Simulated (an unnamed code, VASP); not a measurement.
# One calculation of Ta2C, two programs

```xyz
6
Lattice="-1.5477 -2.6806 0.0000 1.5477 -2.6806 0.0000 0.0000 0.0000 11.3422" Properties=species:S:1:pos:R:3 pbc="T T T"
Ta    0.0000   -3.5741    8.6260
Ta    0.0000   -3.5741    3.7050
Ta    0.0000   -1.7871    1.2161
Ta    0.0000   -1.7871    6.1372
C    -1.5477   -2.6806    7.3816
C    -1.5477   -2.6806    2.4605
```

Alike in both runs: task single point; functional PBEsol; k mesh 17 × 17 × 5; occupations gaussian, width 0.15 eV; no spin polarisation.

|  | VASP | unnamed code |
| --- | --- | --- |
| version | VASP 6.6.1 | unnamed code |
| potentials or method | VASP PAW PBE potentials, release 64 (Ta_pv, C) | scalar-relativistic, plane waves, PAW |
| plane-wave cutoff (eV) | 520 | 420 |
| valence electrons in the cell | 52 | 60 |

The unnamed code gave:

- gap on the k mesh at the Fermi level (eV): none
- pressure (GPa): -7.1
- traceless stress, the component that is largest in VASP (GPa): -3.58
- rms of the force components (eV/Å): 0.305

**Question.** What did VASP give for the same quantities?

**Answer.** gap on the k mesh at the Fermi level (eV): none; pressure (GPa): -6.7; traceless stress, the component that is largest in VASP (GPa): -3.60; rms of the force components (eV/Å): 0.300.

VASP's potentials were made for PBE, not for PBEsol. Atom by atom the forces differ by 0.020 eV/Å (rms over components). A gap of «none» marks a metal or a gap that the smearing closes. With one functional, cell and mesh, what is left measures potentials, basis and numerics. VASP's potentials hold 52 valence electrons a cell and the unnamed code's 60, so a difference there can come from the potentials and not from the codes.

Spin-orbit coupling is off throughout.

Run times:

|  | VASP | unnamed code |
| --- | --- | --- |
| wall time | not given | 12 s |
| run on | 1 core | 2 threads |
| processor | AMD EPYC 9R45 (Zen 5) | Intel Xeon Platinum 8259CL (Skylake/Cascade Lake) |
| launch command | `mpirun -np 1 vasp_std > vasp.out` | `dft run input.yaml --threads 2 --pin off --max-ram 5120MiB --backend cpu --events-out ev --progress --plain --runs-dir out` |

Each run was timed once on a shared host, so it is rough. A run may also have computed things that aren't shown. The unnamed code was a development build.
